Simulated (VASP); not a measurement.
# Hf2SiO6 (C222) in VASP: notebook

The runs below take Hf2SiO6 through single point, with PBE.

Program: VASP 6.6.1. These are calculated values, not measurements. Logs are shortened: lines on timing, memory, paths and dates and some standing lists are left out, and cuts for length are marked.

**1. The cell of the first run**

Symmetry: C222, No. 21, orthorhombic system. The conventional cell has a = 4.860 Å, b = 8.418 Å, c = 5.322 Å, α = 90.00°, β = 90.00°, γ = 90.00°. Within 2.1 Å of Hf (site symmetry 2) lie 4 O at 1.54 Å. Si (site symmetry 222) has 4 O at 1.54 Å within 2.1 Å. O (site symmetry 2) has 2 Hf at 1.54 Å within 2.1 Å. Within 2.1 Å of O (site symmetry 1) lie 1 Hf at 1.54 Å and 1 Si at 1.54 Å.

**2. Single point, PBE**

INCAR

```
SYSTEM = Hf2SiO6
PREC     = Accurate       ! precision mode
ENCUT    = 520            ! plane-wave cutoff, eV
EDIFF    = 1E-6           ! SCF threshold, eV
ISMEAR   = 0              ! smearing method
SIGMA    = 0.1            ! smearing width, eV
LREAL    = .FALSE.        ! projectors in reciprocal space
LASPH    = .TRUE.         ! aspherical terms in the spheres
NELM     = 100            ! most SCF steps
ALGO     = Normal         ! electronic algorithm
ISIF     = 2              ! what is computed and relaxed
LWAVE    = .FALSE.        ! write WAVECAR
LCHARG   = .TRUE.         ! write CHGCAR
GGA      = PE             ! functional
LELF     = .TRUE.         ! ELF
LVHAR    = .TRUE.       
NBANDS   = 40             ! bands
```

KPOINTS

```
regular mesh
0
G
  6 6 4
  0 0 0
```

POSCAR

```
Hf2SiO6
1.0
    2.4299587500     -4.2088120100      0.0000000000
    2.4299587500      4.2088120100      0.0000000000
    0.0000000000      0.0000000000      5.3216879600
Hf Si O
2 1 6
Direct
    0.5000000000      0.0000000000      0.8333333300
    0.0000000000      0.5000000000      0.1666666700
    0.5000000000      0.5000000000      0.5000000000
    0.2086053800      0.7913946200      0.0000000000
    0.4172107600      0.2086053800      0.6666666700
    0.7913946200      0.5827892400      0.3333333300
    0.7913946200      0.2086053800      0.0000000000
    0.5827892400      0.7913946200      0.6666666700
    0.2086053800      0.4172107600      0.3333333300
```

Potentials or basis: VASP PAW PBE potentials, release 64 (Hf_pv, Si, O).

The run is started by

```sh
> cat potpaw_PBE.64/Hf_pv/POTCAR potpaw_PBE.64/Si/POTCAR potpaw_PBE.64/O/POTCAR > POTCAR
> mpirun -np 1 vasp_std > vasp.out
```

OUTCAR:

```text
SYSTEM = Hf2SiO6
   PREC = Accurate
   ENCUT = 520
   EDIFF = 1E-6
   ISMEAR = 0
   LREAL = .FALSE.
   LASPH = .TRUE.
   NELM = 100
   ISIF = 2
   GGA = PE

 ion  position               nearest neighbor table
   1  0.500  0.000  0.833-   5 1.54   8 1.54   7 1.54   4 1.54   3 3.01   3 3.01   2 3.01   2 3.01

   2  0.000  0.500  0.167-   6 1.54   9 1.54   7 1.54   4 1.54   3 3.01   3 3.01   1 3.01   1 3.01

   3  0.500  0.500  0.500-   5 1.54   6 1.54   8 1.54   9 1.54   1 3.01   2 3.01   1 3.01   2 3.01

   4  0.209  0.791  0.000-   1 1.54   2 1.54
   5  0.417  0.209  0.667-   1 1.54   3 1.54
   6  0.791  0.583  0.333-   2 1.54   3 1.54
   7  0.791  0.209  0.000-   1 1.54   2 1.54
   8  0.583  0.791  0.667-   1 1.54   3 1.54
   9  0.209  0.417  0.333-   2 1.54   3 1.54

  LATTYP: Found a hexagonal cell.
 ALAT       =     4.8599174954
 C/A-ratio  =     1.0950161119

  Lattice vectors:

 A1 = (   2.4299587500,  -4.2088120100,   0.0000000000)
 A2 = (   2.4299587500,   4.2088120100,   0.0000000000)
 A3 = (   0.0000000000,   0.0000000000,   5.3216879600)

Analysis of symmetry for initial positions (statically):
=====================================================================
 Subroutine PRICEL returns:
 Original cell was already a primitive cell.

 Routine SETGRP: Setting up the symmetry group for a
 hexagonal supercell.

 Subroutine GETGRP returns: Found  4 space group operations
 (whereof  4 operations were pure point group operations)
 out of a pool of 24 trial point group operations.

The static configuration has the point symmetry D_2 .

Analysis of symmetry for dynamics (positions and initial velocities):
=====================================================================
 Subroutine PRICEL returns:
 Original cell was already a primitive cell.

 Routine SETGRP: Setting up the symmetry group for a
 hexagonal supercell.

 Subroutine GETGRP returns: Found  4 space group operations
 (whereof  4 operations were pure point group operations)
 out of a pool of 24 trial point group operations.

The dynamic configuration has the point symmetry D_2 .

 Subroutine INISYM returns: Found  4 space group operations
 (whereof  4 operations are pure point group operations),
 and found     1 'primitive' translations

----------------------------------------------------------------------------------------

                                     Primitive cell

  volume of cell :     108.8524

  direct lattice vectors                    reciprocal lattice vectors
     2.429958750 -4.208812010  0.000000000     0.205764810 -0.118798368  0.000000000
     2.429958750  4.208812010  0.000000000     0.205764810  0.118798368  0.000000000
     0.000000000  0.000000000  5.321687960     0.000000000  0.000000000  0.187910304

  length of vectors
     4.859917495  4.859917495  5.321687960     0.237596737  0.237596737  0.187910304

  position of ions in fractional coordinates (direct lattice)
     0.500000000  0.000000000  0.833333330
     0.000000000  0.500000000  0.166666670
     0.500000000  0.500000000  0.500000000
     0.208605380  0.791394620  0.000000000
     0.417210760  0.208605380  0.666666670
     0.791394620  0.582789240  0.333333330
     0.791394620  0.208605380  0.000000000
     0.582789240  0.791394620  0.666666670
     0.208605380  0.417210760  0.333333330

  ion indices of the primitive-cell ions
   primitive index   ion index
                 1           1
                 2           2
                 3           3
                 4           4
                 5           5
                 6           6
                 7           7
                 8           8
                 9           9

----------------------------------------------------------------------------------------

 KPOINTS: regular mesh

Automatic generation of k-mesh.
 Grid dimensions read from file:
 generate k-points for:    6    6    4

 Generating k-lattice:

  Cartesian coordinates                     Fractional coordinates (reciprocal lattice)
     0.034294135 -0.019799728  0.000000000     0.166666667  0.000000000  0.000000000
     0.034294135  0.019799728  0.000000000     0.000000000  0.166666667  0.000000000
     0.000000000  0.000000000  0.046977576     0.000000000  0.000000000  0.250000000

  Length of vectors
     0.039599456  0.039599456  0.046977576

  Shift w.r.t. Gamma in fractional coordinates (k-lattice)
     0.000000000  0.000000000  0.000000000

 Subroutine IBZKPT returns following result:
 ===========================================

 Found     39 irreducible k-points:

 Following reciprocal coordinates:
            Coordinates               Weight
  0.000000  0.000000  0.000000      1.000000
  0.166667  0.000000  0.000000      4.000000
 -0.166667  0.166667  0.000000      2.000000
  0.333333 -0.000000  0.000000      4.000000
 -0.333333  0.333333  0.000000      2.000000
  0.500000 -0.000000  0.000000      2.000000
[... 16 lines left out ...]
[... 43 lines left out ...]
   IVDW    =     0    specifies the selected vdW correction
   LEPSILON=     F    determine dielectric tensor
   LRPA    =     F    only Hartree local field effects (RPA)
 non-spin polarized calculation
 Gauss-broadening in eV      SIGMA  =   0.10
  energy-cutoff  :      520.00
  volume of cell :      108.85
 maximum number of plane-waves:      2961
   NGX = 19   NGY = 19   NGZ = 19

 number of electron      60.0000032 magnetization

 Free energy of the ion-electron system (eV)
  ---------------------------------------------------
  ext. energy  EPLUGINS =         0.00000000
  ---------------------------------------------------
  free energy    TOTEN  =       -45.38045224 eV

  energy without entropy =      -45.38045224  energy(sigma->0) =      -45.38045224

 E-fermi :   3.4884     XC(G=0):  -9.7891

 val. band max:        2.9492436378   @ k =   0.0000   0.0000   0.2500
 cond. band min:       6.2874065471   @ k =   0.0000   0.0000   0.0000
 fundamental gap:      3.3381629093
 Fermi energy:         3.4883968328

 k-point     1 :       0.0000    0.0000    0.0000
  band No.  band energies     occupation
      1     -27.6175      2.00000
      2     -27.1949      2.00000
      3     -26.7749      2.00000
      4     -26.6566      2.00000
      5     -26.1379      2.00000
      6     -25.4795      2.00000
[... 32 lines left out ...]
     39      12.6682      0.00000
     40      13.8234      0.00000

 k-point     2 :       0.1667    0.0000    0.0000
  band No.  band energies     occupation
      1     -27.5923      2.00000
      2     -27.2235      2.00000
      3     -26.7715      2.00000
      4     -26.6690      2.00000
      5     -26.0951      2.00000
      6     -25.5311      2.00000
[... 32 lines left out ...]
     39      12.8175      0.00000
     40      13.8009      0.00000

 k-point     3 :      -0.1667    0.1667    0.0000
  band No.  band energies     occupation
      1     -27.6186      2.00000
      2     -27.1911      2.00000
      3     -26.7896      2.00000
      4     -26.6592      2.00000
      5     -26.1372      2.00000
      6     -25.4800      2.00000
[... 32 lines left out ...]
     39      13.2770      0.00000
     40      13.7891      0.00000

 k-point     4 :       0.3333   -0.0000    0.0000
  band No.  band energies     occupation
      1     -27.5194      2.00000
      2     -27.3031      2.00000
      3     -26.7603      2.00000
      4     -26.6979      2.00000
      5     -25.9801      2.00000
      6     -25.6614      2.00000
[... 32 lines left out ...]
     39      12.9562      0.00000
     40      13.4642      0.00000
[... 772 lines left out ...]
     39      12.8452      0.00000
     40      13.5276      0.00000

 k-point    23 :       0.3333    0.1667    0.2500
  band No.  band energies     occupation
      1     -27.4218      2.00000
      2     -27.4171      2.00000
      3     -26.7439      2.00000
      4     -26.7222      2.00000
      5     -25.8200      2.00000
      6     -25.8108      2.00000
[... 32 lines left out ...]
     39      12.8910      0.00000
     40      13.2039      0.00000

 k-point    24 :      -0.1667    0.5000    0.2500
  band No.  band energies     occupation
      1     -27.5246      2.00000
      2     -27.3025      2.00000
      3     -26.7712      2.00000
      4     -26.7036      2.00000
      5     -25.9834      2.00000
      6     -25.6477      2.00000
[... 32 lines left out ...]
     39      12.8149      0.00000
     40      13.2015      0.00000

 [... further k-points ...]

------------------------ aborting loop because EDIFF is reached ----------------------------------------

  FORCE on cell =-STRESS in cart. coord.  units (eV):
  Direction    XX          YY          ZZ          XY          YZ          ZX
  --------------------------------------------------------------------------------------
  -------------------------------------------------------------------------------------
  Total      138.4914231    143.3145825    140.1751565      0.0000000      0.0000000      0.0000000
  in kB     2038.4291892   2109.4203640   2063.2117433      0.0000000      0.0000000      0.0000000
  external PRESSURE =    2070.3537655 kB  Pullay stress =       0.0000000 kB

 VOLUME and BASIS-vectors are now :
 -----------------------------------------------------------------------------
  energy-cutoff  :      520.00
  volume of cell :      108.85
      direct lattice vectors                 reciprocal lattice vectors
     2.429958750 -4.208812010  0.000000000     0.205764810 -0.118798368  0.000000000
     2.429958750  4.208812010  0.000000000     0.205764810  0.118798368  0.000000000
     0.000000000  0.000000000  5.321687960     0.000000000  0.000000000  0.187910304

 POSITION                                       TOTAL-FORCE (eV/Angst)
 -----------------------------------------------------------------------------------
      1.21498     -2.10441      4.43474        -0.000000     -0.000000      0.089453
      1.21498      2.10441      0.88695         0.000000     -0.000000     -0.089453
      2.42996      0.00000      2.66084         0.000000     -0.000000      0.000000
      2.42996      2.45285      0.00000         0.000000     13.015567      0.000000
      1.52071     -0.87798      3.54779         4.504288     21.889598    -15.350359
      3.33921     -0.87798      1.77390        -4.504288     21.889598     15.350359
      2.42996     -2.45285      0.00000         0.000000    -13.015567      0.000000
      3.33921      0.87798      3.54779        -4.504288    -21.889598    -15.350359
      1.52071      0.87798      1.77390         4.504288    -21.889598     15.350359
 -----------------------------------------------------------------------------------
    total drift:                               -0.000000      0.000000      0.000000

  FREE ENERGIE OF THE ION-ELECTRON SYSTEM (eV)
  ---------------------------------------------------
  free  energy   TOTEN  =       -45.3804522408 eV

  energy  without entropy=      -45.3804522408  energy(sigma->0) =      -45.38045224
```

Wall time 82 s (1 thread of Intel Xeon Platinum 8488C (Sapphire Rapids), shared host); peak memory 0.3 GiB.

What came out:

| Property | Result |
| --- | --- |
| Free energy | -45.3805 eV |
| Pressure | 207.0 GPa |
| Largest force | 27.112 eV/Å |
| Band gap on the k mesh | 3.34 eV (least direct gap 3.34 eV) |

Forces on the atoms (eV/Å):
```
Hf    0.000   0.000   0.089
Hf    0.000   0.000  -0.089
Si    0.000   0.000   0.000
O     0.000  13.016   0.000
O     4.504  21.890 -15.350
O    -4.504  21.890  15.350
O     0.000 -13.016   0.000
O    -4.504 -21.890 -15.350
O     4.504 -21.890  15.350
```

Stress tensor (GPa, compression positive):
```
203.84   0.00   0.00
  0.00 210.94   0.00
  0.00   0.00 206.32
```

Caveat: the stress differs along the axes, from 204 to 211 GPa; spin-orbit coupling is left out, which moves the levels of the heavy elements; forces of over 1 eV/Å act on the atoms, so gaps and moduli don't describe the material at rest.

**3. Single point, PBE**

This run uses another cell than the first one, of 20.92 Å³/atom.

INCAR

```
  ALGO = Normal
  EDIFF = 1E-7
  ENCUT = 520
  GGA = PE
  ISIF = 2
  ISMEAR = 0
  LASPH = True
  LCHARG = False
  LREAL = False
  LWAVE = False
  NBANDS = 40
  NELM = 80
  PREC = Accurate
  SIGMA = 0.1
```

KPOINTS

```
k-points
0
Gamma
  6 6 4
```

POSCAR

```
Hf2SiO6
1.0
    2.9923957226     -4.8963181702      0.0000000000
    2.9923957226      4.8963181702      0.0000000000
    0.0000000000      0.0000000000      6.4243081538
Hf Si O
2 1 6
Direct
    0.5000000000      0.0000000000      0.8205438813
    0.0000000000      0.5000000000      0.1794561187
    0.5000000000      0.5000000000      0.5000000000
    0.2008165321      0.7991834679      0.0000000000
    0.4385977686      0.2457006336      0.6469798899
    0.7542993664      0.5614022314      0.3530201101
    0.7991834679      0.2008165321      0.0000000000
    0.5614022314      0.7542993664      0.6469798899
    0.2457006336      0.4385977686      0.3530201101
```

Potentials or basis: VASP PAW PBE potentials, release 64 (Hf_pv, Si, O).

The run is started by

```sh
> cat potpaw_PBE.64/Hf_pv/POTCAR potpaw_PBE.64/Si/POTCAR potpaw_PBE.64/O/POTCAR > POTCAR
> mpirun -np 1 vasp_std > vasp.out
```

Run time: 4.5 min. Hardware: 1 thread of Intel Xeon Platinum 8488C (Sapphire Rapids), shared host; peak memory 0.46 GiB.

Results (log left out):

| Item | Value |
| --- | --- |
| Free energy | -83.2755 eV |
| Pressure | -0.6 GPa |
| Largest force | 0.176 eV/Å |
| Band gap on the k mesh | 4.61 eV (least direct gap 4.78 eV) |

Forces on the atoms (eV/Å):
```
Hf   0.000  0.000 -0.002
Hf   0.000  0.000  0.002
Si   0.000  0.000  0.000
O    0.000 -0.078  0.000
O   -0.046 -0.134  0.103
O    0.046 -0.134 -0.103
O    0.000  0.078  0.000
O    0.046  0.134  0.103
O   -0.046  0.134 -0.103
```

Stress tensor (GPa, compression positive):
```
-0.50  0.00  0.00
 0.00 -0.66  0.00
 0.00  0.00 -0.65
```

Levels at points of the mesh, in eV from the valence-band top:
| k point | band 26 | band 27 | band 28 | band 29 | band 30 | band 31 | band 32 | band 33 | band 34 | band 35 |
| --- | --- | --- | --- | --- | --- | --- | --- | --- | --- | --- |
| (0.00, 0.00, 0.00) | -0.78 | -0.63 | -0.31 | -0.22 | -0.17 | 4.61 | 5.66 | 6.21 | 6.45 | 6.54 |
| (0.50, 0.00, 0.00) | -1.08 | -0.84 | -0.66 | -0.10 | 0.00 | 6.10 | 6.26 | 6.36 | 6.63 | 6.72 |
| (0.50, 0.50, 0.00) | -0.86 | -0.51 | -0.50 | -0.43 | -0.13 | 5.68 | 6.03 | 6.18 | 6.42 | 7.05 |
| (0.00, 0.00, 0.50) | -1.08 | -0.41 | -0.04 | 0.00 | 0.00 | 5.56 | 5.83 | 5.98 | 6.11 | 6.72 |
| (0.50, 0.00, 0.50) | -0.82 | -0.78 | -0.40 | -0.40 | -0.16 | 6.02 | 6.31 | 6.32 | 6.52 | 7.06 |
| (0.50, 0.50, 0.50) | -1.00 | -0.56 | -0.47 | -0.30 | -0.22 | 5.71 | 5.90 | 6.47 | 6.78 | 7.07 |

Caveat: spin-orbit coupling is left out, which moves the levels of the heavy elements.

**4. Single point, PBE**

This run uses another cell than the first one, of 20.93 Å³/atom.

INCAR

```
ALGO     = Normal         # electronic algorithm
EDIFF    = 1E-7           # SCF threshold, eV
ENCUT    = 520            # plane-wave cutoff, eV
GGA      = PE             # functional
ISIF     = 2              # what is computed and relaxed
ISMEAR   = 0              # smearing method
LASPH    = True           # aspherical terms in the spheres
LCHARG   = False          # write CHGCAR
LREAL    = False          # projectors in reciprocal space
LWAVE    = False          # write WAVECAR
NBANDS   = 40             # bands
NELM     = 60             # most SCF steps
PREC     = Accurate       # precision mode
SIGMA    = 0.02           # smearing width, eV
```

KPOINTS is that of step 3.

POSCAR

```
Hf2SiO6
1.0
    2.9971793986     -4.8948963160      0.0000000000
    2.9971793986      4.8948963160      0.0000000000
    0.0000000000      0.0000000000      6.4191514645
Hf Si O
2 1 6
Direct
    0.5000000000      0.0000000000      0.8207922819
    0.0000000000      0.5000000000      0.1792077181
    0.5000000000      0.5000000000      0.5000000000
    0.2009423463      0.7990576537      0.0000000000
    0.4388195305      0.2459157823      0.6470965054
    0.7540842177      0.5611804695      0.3529034946
    0.7990576537      0.2009423463      0.0000000000
    0.5611804695      0.7540842177      0.6470965054
    0.2459157823      0.4388195305      0.3529034946
```

The run is started by

```sh
> cat potpaw_PBE.64/Hf_pv/POTCAR potpaw_PBE.64/Si/POTCAR potpaw_PBE.64/O/POTCAR > POTCAR
> mpirun -np 1 vasp_std > vasp.out
```

Wall time 4.7 min (1 thread of Intel Xeon Platinum 8488C (Sapphire Rapids), shared host); peak memory 0.46 GiB.

The run converged. Its results:

```yaml
Free_energy: -83.2756 eV
Pressure: -0.6 GPa
Largest_force: 0.183 eV/Å
Band_gap_on_the_k_mesh: 4.61 eV (least direct gap 4.78 eV)
```

Forces in eV/Å, atoms in the order of the input:
```
Hf   0.000  0.000 -0.018
Hf   0.000  0.000  0.018
Si   0.000  0.000  0.000
O    0.000 -0.071  0.000
O   -0.052 -0.139  0.107
O    0.052 -0.139 -0.107
O    0.000  0.071  0.000
O    0.052  0.139  0.107
O   -0.052  0.139 -0.107
```

Stress tensor (GPa, compression positive):
```
-0.55  0.00  0.00
 0.00 -0.68  0.00
 0.00  0.00 -0.64
```

Levels at points of the mesh, in eV from the valence-band top:
```tsv
k point	band 27	band 28	band 29	band 30	band 31	band 32	band 33	band 34
(0.00, 0.00, 0.00)	-0.63	-0.31	-0.22	-0.17	4.61	5.66	6.21	6.44
(0.50, 0.00, 0.00)	-0.84	-0.66	-0.10	0.00	6.10	6.26	6.36	6.63
(0.50, 0.50, 0.00)	-0.51	-0.50	-0.43	-0.13	5.69	6.03	6.17	6.41
(0.00, 0.00, 0.50)	-0.42	-0.04	0.00	0.00	5.55	5.83	5.99	6.11
(0.50, 0.00, 0.50)	-0.78	-0.40	-0.40	-0.16	6.01	6.31	6.31	6.52
(0.50, 0.50, 0.50)	-0.56	-0.47	-0.31	-0.22	5.70	5.90	6.47	6.78
```

Caveat: spin-orbit coupling is left out, which moves the levels of the heavy elements. A k mesh can miss the band edges.

**5. Overview**

```csv
cell,smearing,gap on the mesh (eV),pressure (GPa),largest force (eV/Å)
"a = 4.860, b = 4.860, c = 5.322 Å, angles 90.0, 90.0, 120.0°, 9 atoms, atomic positions A",gaussian 0.1 eV,3.34,207.0,27.11
"a = 5.738, b = 5.738, c = 6.424 Å, angles 90.0, 90.0, 117.1°, 9 atoms, atomic positions B",gaussian 0.1 eV,4.61,-0.6,0.18
"a = 5.740, b = 5.740, c = 6.419 Å, angles 90.0, 90.0, 117.0°, 9 atoms, atomic positions C",gaussian 0.02 eV,4.61,-0.6,0.18
```

Alike in all rows: task single point; level PBE; potentials or basis VASP PAW PBE potentials, release 64 (Hf_pv, Si, O); no spin polarisation; k mesh 6 × 6 × 4; cutoff (eV) 520.

Caveats: spin-orbit coupling is left out, which moves the levels of the heavy elements; the stress differs along the axes, from 204 to 211 GPa (at least some runs); forces of over 1 eV/Å act on the atoms, so gaps and moduli don't describe the material at rest (at least some runs).

Absolute energies hang on the potentials; compare differences alone.
